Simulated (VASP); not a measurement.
# CsSi4Sb2 (I4/mmm) in VASP: single point with PBE

Aim: the single point of CsSi4Sb2 with PBE.

Everything below comes from runs of VASP 6.6.1. Logs are shortened: lines on timing, memory, paths and dates and some standing lists are left out, and cuts for length are marked.

## Step 1: The cell of the first run

Symmetry: I4/mmm, No. 139, tetragonal system. Conventional cell: a = 7.271 Å, b = 7.271 Å, c = 6.553 Å, α = 90.00°, β = 90.00°, γ = 90.00°. Within 4.5 Å of Cs (site symmetry 4/mmm) lie 12 Si at 3.43 to 3.70 Å and 8 Sb at 3.99 Å. Si (site symmetry m2m) has 2 Si at 2.42 Å and 4 Sb at 3.17 Å within 3.2 Å. Within 4.2 Å of Sb (site symmetry -4m2) lie 8 Si at 3.17 Å and 2 Sb at 3.28 Å and 4 Cs at 3.99 Å.

The cell was generated, and may not be a known phase.

## Step 2: Single point, PBE

The input, INCAR:

```
SYSTEM = CsSi4Sb2
  PREC = Accurate
  ENCUT = 500
  EDIFF = 1E-6
  ISMEAR = 0
  SIGMA = 0.2
  LREAL = .False.
  LASPH = .True.
  NELM = 120
  ALGO = Normal
  ISIF = 2
  LWAVE = .False.
  LCHARG = .False.
  GGA = PE
  NBANDS = 26
  GGA_COMPAT = .False.
```

The input, KPOINTS:

```
Automatic mesh
0
Gamma
  4 4 4
  0 0 0
```

The input, POSCAR:

```
CsSi4Sb2
1.0
   -3.6354734054      3.6354734054      3.2766851697
    3.6354734054     -3.6354734054      3.2766851697
    3.6354734054      3.6354734054     -3.2766851697
Cs Si Sb
1 4 2
Direct
    0.0000000000      0.0000000000      0.0000000000
    0.3336800941      0.3336800941      0.6673601882
    0.3336800941      0.6663199059      0.0000000000
    0.6663199059      0.6663199059      0.3326398118
    0.6663199059      0.3336800941      0.0000000000
    0.7500000000      0.2500000000      0.5000000000
    0.2500000000      0.7500000000      0.5000000000
```

Potentials or basis: VASP PAW PBE potentials, release 64 (Cs_sv, Si, Sb).

Command:

```sh
> cat potpaw_PBE.64/Cs_sv/POTCAR potpaw_PBE.64/Si/POTCAR potpaw_PBE.64/Sb/POTCAR > POTCAR
> mpirun -np 1 vasp_std > vasp.out
```

OUTCAR:

```text
SYSTEM = CsSi4Sb2
   PREC = Accurate
   ENCUT = 500
   EDIFF = 1E-6
   ISMEAR = 0
   LREAL = .False.
   LASPH = .True.
   NELM = 120
   ISIF = 2
   GGA = PE

 ion  position               nearest neighbor table
   1  0.000  0.000  0.000-
   2  0.334  0.334  0.667-   3 2.42   5 2.42   6 3.17   7 3.17   7 3.17   6 3.17
   3  0.334  0.666  0.000-   2 2.42   4 2.42   6 3.17   7 3.17   7 3.17   6 3.17
   4  0.666  0.666  0.333-   3 2.42   5 2.42   6 3.17   7 3.17   7 3.17   6 3.17
   5  0.666  0.334  0.000-   2 2.42   4 2.42   7 3.17   6 3.17   6 3.17   7 3.17
   6  0.750  0.250  0.500-   2 3.17   4 3.17   3 3.17   5 3.17   5 3.17   3 3.17   4 3.17   2 3.17
                             7 3.28   7 3.28
   7  0.250  0.750  0.500-   2 3.17   4 3.17   3 3.17   5 3.17   3 3.17   5 3.17   4 3.17   2 3.17
                             6 3.28   6 3.28

  LATTYP: Found a body centered tetragonal cell.
 ALAT       =     7.2709468108
 C/A-ratio  =     0.9013090743

  Lattice vectors:

 A1 = (  -3.6354734054,   3.6354734054,   3.2766851697)
 A2 = (   3.6354734054,  -3.6354734054,   3.2766851697)
 A3 = (   3.6354734054,   3.6354734054,  -3.2766851697)

Analysis of symmetry for initial positions (statically):
=====================================================================
 Subroutine PRICEL returns:
 Original cell was already a primitive cell.

 Routine SETGRP: Setting up the symmetry group for a
 body centered tetragonal supercell.

 Subroutine GETGRP returns: Found 16 space group operations
 (whereof 16 operations were pure point group operations)
 out of a pool of 16 trial point group operations.

The static configuration has the point symmetry D_4h.

Analysis of symmetry for dynamics (positions and initial velocities):
=====================================================================
 Subroutine PRICEL returns:
 Original cell was already a primitive cell.

 Routine SETGRP: Setting up the symmetry group for a
 body centered tetragonal supercell.

 Subroutine GETGRP returns: Found 16 space group operations
 (whereof 16 operations were pure point group operations)
 out of a pool of 16 trial point group operations.

The dynamic configuration has the point symmetry D_4h.

 Subroutine INISYM returns: Found 16 space group operations
 (whereof 16 operations are pure point group operations),
 and found     1 'primitive' translations

----------------------------------------------------------------------------------------

                                     Primitive cell

  volume of cell :     173.2274

  direct lattice vectors                    reciprocal lattice vectors
    -3.635473405  3.635473405  3.276685170     0.000000000  0.137533670  0.152593238
     3.635473405 -3.635473405  3.276685170     0.137533670  0.000000000  0.152593238
     3.635473405  3.635473405 -3.276685170     0.137533670  0.137533670  0.000000000

  length of vectors
     6.096720386  6.096720386  6.096720386     0.205426889  0.205426889  0.194501982

  position of ions in fractional coordinates (direct lattice)
     0.000000000  0.000000000  0.000000000
     0.333680094  0.333680094  0.667360188
     0.333680094  0.666319906  0.000000000
     0.666319906  0.666319906  0.332639812
     0.666319906  0.333680094  0.000000000
     0.750000000  0.250000000  0.500000000
     0.250000000  0.750000000  0.500000000

  ion indices of the primitive-cell ions
   primitive index   ion index
                 1           1
                 2           2
                 3           3
                 4           4
                 5           5
                 6           6
                 7           7

----------------------------------------------------------------------------------------

 KPOINTS: Automatic mesh

Automatic generation of k-mesh.
 Grid dimensions read from file:
 generate k-points for:    4    4    4

 Generating k-lattice:

  Cartesian coordinates                     Fractional coordinates (reciprocal lattice)
     0.000000000  0.034383418  0.038148310     0.250000000  0.000000000 -0.000000000
     0.034383418  0.000000000  0.038148310     0.000000000  0.250000000 -0.000000000
     0.034383418  0.034383418  0.000000000     0.000000000  0.000000000  0.250000000

  Length of vectors
     0.051356722  0.051356722  0.048625495

  Shift w.r.t. Gamma in fractional coordinates (k-lattice)
     0.000000000  0.000000000  0.000000000

 Subroutine IBZKPT returns following result:
 ===========================================

 Found     13 irreducible k-points:

 Following reciprocal coordinates:
            Coordinates               Weight
  0.000000  0.000000  0.000000      1.000000
  0.250000  0.000000 -0.000000      8.000000
  0.500000  0.000000 -0.000000      4.000000
  0.250000  0.250000 -0.000000      8.000000
  0.500000  0.250000 -0.000000     16.000000
 -0.250000  0.250000  0.000000      4.000000
  0.500000  0.500000 -0.000000      2.000000
  0.250000  0.250000  0.250000      2.000000
 -0.250000  0.250000  0.250000      4.000000
  0.500000  0.500000  0.250000      4.000000
 -0.250000  0.500000  0.250000      8.000000
 -0.250000 -0.250000  0.250000      2.000000
  0.500000  0.500000  0.500000      1.000000
   k-points           NKPTS =     13   k-points in BZ     NKDIM =     13   number of bands    NBANDS=     26
   number of dos      NEDOS =    301   number of ions     NIONS =      7
   total plane-waves  NPLWV = 110592
   dimension x,y,z NGX =    48 NGY =   48 NGZ =   48
   dimension x,y,z NGXF=    96 NGYF=   96 NGZF=   96
   ions per type =               1   4   2
   NGX,Y,Z   is equivalent  to a cutoff of  13.09, 13.09, 13.09 a.u.
   NGXF,Y,Z  is equivalent  to a cutoff of  26.18, 26.18, 26.18 a.u.
 SYSTEM =  CsSi4Sb2
   PREC   = accura    normal or accurate (medium, high low for compatibility)
   ISTART =      0    job   : 0-new  1-cont  2-samecut
   ICHARG =      2    charge: 1-file 2-atom 10-const
   ISPIN  =      1    spin polarized calculation?
   LNONCOLLINEAR =      F non collinear calculations
   LSORBIT =      F    spin-orbit coupling
   LASPH  =      T    aspherical Exc in radial PAW
   ENCUT  =  500.0 eV  36.75 Ry    6.06 a.u.  11.12 11.12 11.12*2*pi/ulx,y,z
   NELM   =    120;   NELMIN=  2; NELMDL= -5     # of ELM steps
   EDIFF  = 0.1E-05   stopping-criterion for ELM
   LREAL  =      F    real-space projection
   EDIFFG = 0.1E-04   stopping-criterion for IOM
   NSW    =      0    number of steps for IOM
   IBRION =     -1    ionic relax: 0-MD 1-quasi-New 2-CG
   NFREE  =      0    steps in history (QN), initial steepest desc. (CG)
   ISIF   =      2    stress and relaxation
   ISYM   =      2    0-nonsym 1-usesym 2-fastsym
   POTIM  = 0.5000    time-step for ionic-motion
   TEBEG  =    0.0;   TEEND  =   0.0 temperature during run
   PSTRESS=    0.0 pullay stress
   NELECT =      35.0000    total number of electrons
   NUPDOWN=      -1.0000    fix difference up-down
   EMIN   =  10.00;   EMAX   =-10.00  energy-range for DOS
   EFERMI =   0.00;   METHOD = LEGACY
   ISMEAR =     0;   SIGMA  =   0.20  broadening in eV -4-tet -1-fermi 0-gaus
   EFERMI_NEDOS =   21; number of points for ismear=-14 and -15
   IALGO  =     38    algorithm
   IMIX   =      4    mixing-type and parameters
     AMIX     =   0.40;   BMIX     =  1.00
     AMIX_MAG =   1.60;   BMIX_MAG =  1.00
  volume/ion in A,a.u.               =      24.75       167.00
  Fermi-wavevector in a.u.,A,eV,Ry     =   0.960635  1.815338 12.555736  0.922821
  Thomas-Fermi vector in A             =   2.089937
   LORBIT       =      0    0 simple, 1 ext, 2 COOP (PROOUT), +10 PAW based schemes
   GGA     = PE    functional components
   LHFCALC =     F    Hartree Fock is set to
   AEXX    =    0.0000 exact exchange contribution
   IVDW    =     0    specifies the selected vdW correction
   LEPSILON=     F    determine dielectric tensor
   LRPA    =     F    only Hartree local field effects (RPA)
 non-spin polarized calculation
 Gauss-broadening in eV      SIGMA  =   0.20
  energy-cutoff  :      500.00
  volume of cell :      173.23
 maximum number of plane-waves:      4416
 NGX is ok and might be reduce to    48

 number of electron      34.9999998 magnetization

 Free energy of the ion-electron system (eV)
  ---------------------------------------------------
  ext. energy  EPLUGINS =         0.00000000
  ---------------------------------------------------
  free energy    TOTEN  =       -27.53034146 eV

  energy without entropy =      -27.44604370  energy(sigma->0) =      -27.48819258

 E-fermi :   5.9687     XC(G=0):  -9.7304

 val. band max:        5.9674577756   @ k =   0.5000   0.5000  -0.0000
 cond. band min:       6.0027439100   @ k =  -0.2500   0.2500   0.2500
 fundamental gap:      0.0352861344
 Fermi energy:         5.9686553463

 k-point     1 :       0.0000    0.0000    0.0000
  band No.  band energies     occupation
      1     -15.3112      2.00000
      2      -5.7202      2.00000
      3      -2.4900      2.00000
      4      -2.4900      2.00000
      5      -2.4521      2.00000
      6      -2.0847      2.00000
[... 18 lines left out ...]
     25      10.5769      0.00000
     26      11.1108      0.00000

 k-point     2 :       0.2500    0.0000   -0.0000
  band No.  band energies     occupation
      1     -15.3083      2.00000
      2      -5.4973      2.00000
      3      -3.1952      2.00000
      4      -2.8122      2.00000
      5      -2.5750      2.00000
      6      -2.2565      2.00000
[... 18 lines left out ...]
     25      10.6460      0.00000
     26      10.7033      0.00000

 k-point     3 :       0.5000    0.0000   -0.0000
  band No.  band energies     occupation
      1     -15.3053      2.00000
      2      -5.0349      2.00000
      3      -4.1823      2.00000
      4      -3.1017      2.00000
      5      -2.6529      2.00000
      6      -2.1203      2.00000
[... 253 lines left out ...]
 k-point    12 :      -0.2500   -0.2500    0.2500
  band No.  band energies     occupation
      1     -15.3057      2.00000
      2      -5.2193      2.00000
      3      -3.6350      2.00000
      4      -2.8089      2.00000
      5      -2.8089      2.00000
      6      -2.5692      2.00000
[... 18 lines left out ...]
     25       9.3692      0.00000
     26       9.3692      0.00000

 k-point    13 :       0.5000    0.5000    0.5000
  band No.  band energies     occupation
      1     -15.3028      2.00000
      2      -4.4506      2.00000
      3      -3.9610      2.00000
      4      -3.2675      2.00000
      5      -3.2675      2.00000
      6      -3.1632      2.00000
[... 18 lines left out ...]
     25       9.2655      0.00000
     26       9.4684      0.00000

------------------------ aborting loop because EDIFF is reached ----------------------------------------

  FORCE on cell =-STRESS in cart. coord.  units (eV):
  Direction    XX          YY          ZZ          XY          YZ          ZX
  --------------------------------------------------------------------------------------
  -------------------------------------------------------------------------------------
  Total       -0.0792432     -0.0792432      0.3167568      0.0000000      0.0000000      0.0000000
  in kB       -0.7329185     -0.7329185      2.9296784      0.0000000      0.0000000      0.0000000
  external PRESSURE =       0.4879471 kB  Pullay stress =       0.0000000 kB

 VOLUME and BASIS-vectors are now :
 -----------------------------------------------------------------------------
  energy-cutoff  :      500.00
  volume of cell :      173.23
      direct lattice vectors                 reciprocal lattice vectors
    -3.635473405  3.635473405  3.276685170     0.000000000  0.137533670  0.152593238
     3.635473405 -3.635473405  3.276685170     0.137533670  0.000000000  0.152593238
     3.635473405  3.635473405 -3.276685170     0.137533670  0.137533670  0.000000000

 POSITION                                       TOTAL-FORCE (eV/Angst)
 -----------------------------------------------------------------------------------
      0.00000      0.00000      0.00000         0.000000     -0.000000      0.000000
      2.42617      2.42617      0.00000        -0.010555     -0.010555      0.000000
      1.20930     -1.20930      3.27669         0.010555     -0.010555     -0.000000
      1.20930      1.20930      3.27669         0.010555      0.010555     -0.000000
     -1.20930      1.20930      3.27669        -0.010555      0.010555      0.000000
     -0.00000      3.63547      1.63834         0.000000     -0.000000      0.000000
      3.63547     -0.00000      1.63834         0.000000     -0.000000      0.000000
 -----------------------------------------------------------------------------------
    total drift:                                0.000000     -0.000000      0.000000

  FREE ENERGIE OF THE ION-ELECTRON SYSTEM (eV)
  ---------------------------------------------------
  free  energy   TOTEN  =       -27.5303414609 eV

  energy  without entropy=      -27.4460436968  energy(sigma->0) =      -27.48819258
```

Wall time 73 s (1 thread of Intel Xeon 8481C, shared host); peak memory 0.34 GiB.

What came out:

```yaml
Free_energy: -27.5303 eV
Pressure: 0.0 GPa
Largest_force: 0.015 eV/Å
Band_gap_on_the_k_mesh: zero (an odd number of electrons rules out a gap without spin polarisation)
```

Forces in eV/Å, atoms in the order of the input:
```
Cs   0.000  0.000  0.000
Si  -0.011 -0.011  0.000
Si   0.011 -0.011  0.000
Si   0.011  0.011  0.000
Si  -0.011  0.011  0.000
Sb   0.000  0.000  0.000
Sb   0.000  0.000  0.000
```

Caveat: spin-orbit coupling is left out, which moves the levels of the heavy elements; an odd number of electrons without spin polarisation forces a metal; a magnetic or distorted state may lie lower.

The gap in the log of VASP goes by the Fermi energy; the results here count the filled bands.